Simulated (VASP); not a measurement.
Crystal: Ga3BSb2.

```xyz
6
Lattice="5.0912 0.0000 0.0000 -2.5456 4.4091 0.0000 0.0000 0.0000 6.0719" Properties=species:S:1:pos:R:3 pbc="T T T"
Ga    0.0000    2.9394    4.4221
Ga    2.5456    1.4697    1.6497
Ga    0.0000    0.0000    0.0000
B     0.0000    0.0000    3.0359
Sb    0.0000    2.9394    1.4179
Sb    2.5456    1.4697    4.6540
```

The cell was generated, and may not be a known phase.

```yaml
Program: VASP 6.6.1
Task: relaxation of cell and atoms
Functional: PBE
Potentials_or_basis: VASP PAW PBE potentials, release 64 (Ga_d, B, Sb)
Cutoff: 600 eV
k_mesh: 6 × 6 × 4
Occupations: gaussian, width 0.1 eV
Spin: no spin polarisation
```

At the start: pressure -3.5 GPa; volume 22.72 Å³/atom.

**Question.** How do energy, volume and symmetry change on relaxing?

**Answer.** Over 23 steps the energy falls by 52.4 meV/atom and the volume is 20.76 Å³/atom (-8.6 %); space group P-3m1 (No. 164, to 0.1 Å) before and after.

The path:
```csv
step,energy change (eV),largest force (eV/Å),pressure (GPa),volume (Å³)
1,0.0000,0.4168,-3.49,136.30
2,-0.1536,0.3316,-0.49,126.77
3,-0.1611,0.2987,0.45,124.40
4,-0.1895,0.1230,0.35,124.48
5,-0.2045,0.6456,0.54,124.58
6,-0.2151,0.2974,0.31,124.55
7,-0.2171,0.3700,0.36,124.56
8,-0.2365,0.4409,0.10,125.24
9,-0.2465,0.5405,-0.08,126.02
10,-0.2743,0.3259,-0.26,126.33
11,-0.2817,0.1404,-0.29,126.56
12,-0.2864,0.1096,-0.09,125.89
13,-0.2872,0.1419,0.06,125.46
14,-0.2899,0.1102,0.22,125.33
15,-0.2960,0.1316,0.22,124.94
16,-0.2990,0.2488,0.50,124.17
17,-0.3001,0.2402,0.40,124.23
18,-0.3030,0.2176,0.35,124.39
19,-0.3077,0.1745,0.16,124.71
20,-0.3124,0.0965,-0.29,125.36
21,-0.3126,0.0789,-0.40,125.53
22,-0.3141,0.0436,-0.19,125.05
23,-0.3147,0.0097,0.01,124.57
```

Final structure:
```
Ga B Sb
1.0
     5.09318    0.00000    0.00000
    -2.54659    4.41082    0.00000
     0.00000    0.00000    5.54519
Ga B Sb
3 1 2
Direct
  0.33333 0.66667 0.76694
  0.66667 0.33333 0.23306
  0.00000 0.00000 0.00000
  0.00000 0.00000 0.50000
  0.33333 0.66667 0.27589
  0.66667 0.33333 0.72411
```

Caveat: the highest band is partly filled, so the run has too few bands.

Time and hardware: the PBE cell relaxation behind this (6 atoms in its input) needed 18 min of wall time on one MPI rank of Intel Xeon 6975P-C (Granite Rapids). Launch command: `mpirun -np 1 vasp_std > vasp.out`. The host was shared with other jobs.
